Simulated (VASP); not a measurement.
Runs of VASP 6.6.1 on LaS3. The structure is that of space group P6/mmm (No. 191), or close to it. The cells are those of the table. The cell was generated, and may not be a known phase.

| task | cell | k mesh | cutoff (eV) | gap on the mesh (eV) | pressure (GPa) | relaxed volume (Å³/atom) |
| --- | --- | --- | --- | --- | --- | --- |
| single point | a = 4.398, b = 4.398, c = 6.783 Å, angles 90.0, 90.0, 120.0°, 4 atoms | 6 × 6 × 4 | 520 | none | -1.6 | - |
| single point | a = 4.969, b = 4.969, c = 5.157 Å, angles 90.0, 90.0, 120.0°, 4 atoms | 6 × 6 × 4 | 520 | none | 0.0 | - |
| relaxation of cell and atoms | relaxed from a = 4.398, b = 4.398, c = 6.783 Å, angles 90.0, 90.0, 120.0°, 4 atoms | 6 × 6 × 4 | 600 | none | -0.1 | 27.67 |
| relaxation of cell and atoms | relaxed from a = 4.969, b = 4.969, c = 5.157 Å, angles 90.0, 90.0, 120.0°, 4 atoms | 12 × 12 × 10 | 600 | none | 0.0 | (a) |
| single point | a = 4.954, b = 4.954, c = 5.168 Å, angles 90.0, 90.0, 120.0°, 4 atoms | 12 × 12 × 10 | 520 | none | -0.1 | - |

Alike in all rows: level PBE; potentials or basis VASP PAW PBE potentials, release 64 (La, S); no spin polarisation; smearing gaussian 0.1 eV.

Q: Estimate the missing entries.

A: (a) 27.44.

Caveats: spin-orbit coupling is left out, which moves the levels of the heavy elements; an odd number of electrons without spin polarisation forces a metal; a magnetic or distorted state may lie lower; the stress differs along the axes, from -10 to 3 GPa (at least some runs); a cell axis changed by over 15 % at a fixed basis, so the end point is rough (at least some runs).

A k mesh can miss the band edges, and the runs leave out spin-orbit coupling on La.

A gap of «none» marks levels without a gap at the run's occupations.

Wall time of the runs with 4 atoms in the input: PBE single point (3 runs), 71 s to 22 min each; PBE cell relaxation (2 runs), 14 to 40 min each. They ran on one MPI rank of virtual AMD Turin. Launch command: `mpirun -np 1 vasp_std > vasp.out`. This isn't a like-for-like benchmark. The hosts were shared, so the times are rough.
